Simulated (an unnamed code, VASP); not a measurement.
## One calculation of Cd4W, two programs

```
Cd W
1.0
    -3.23707    3.23707    3.23707
     3.23707   -3.23707    3.23707
     3.23707    3.23707   -3.23707
Cd W
4 1
Direct
  0.50000 0.50000 0.50000
  0.50000 0.00000 0.00000
  0.00000 0.00000 0.50000
  0.00000 0.50000 0.00000
  0.00000 0.00000 0.00000
```

Change from the starting cell: species swapped into the Hg4Pt type (Im-3m, No. 229).

Alike in both runs: functional PBE; k mesh 8 × 8 × 8; occupations gaussian, width 0.1 eV; no spin polarisation.

The unnamed code relaxed the structure, and its values are those at the end. VASP's run is a single point on that final structure, the one shown.

|  | VASP | unnamed code |
| --- | --- | --- |
| version | VASP 6.6.1 | unnamed code |
| potentials or method | VASP PAW PBE potentials, release 64 (Cd, W_sv) | scalar-relativistic, plane waves, PAW |
| plane-wave cutoff (eV) | 520 | 420 |
| valence electrons in the cell | 62 | 94 |

|  | VASP | unnamed code | unnamed code less VASP |
| --- | --- | --- | --- |
| gap on the k mesh at the Fermi level (eV) | none | none | - |
| pressure (GPa) | 0.3 | 0.0 | -0.33 |

A gap of «none» marks a metal or a gap that the smearing closes. VASP's potentials hold 62 valence electrons a cell and the unnamed code's 94, so a difference there can come from the potentials and not from the codes.

Spin-orbit coupling is off throughout.

Cost of the runs:

- unnamed code: 29 s of wall time on 1 thread of an Arm Neoverse V2, started by `dft run input.yaml --threads 1 --pin off --max-ram 2048MiB --backend cpu --events-out ev --progress --plain --runs-dir out`.

Each run was timed once on a host shared with other jobs, which can slow it. The unnamed code's time covers its whole relaxation, of 3 steps. The unnamed code was a development build. These times show the scale of the cost.
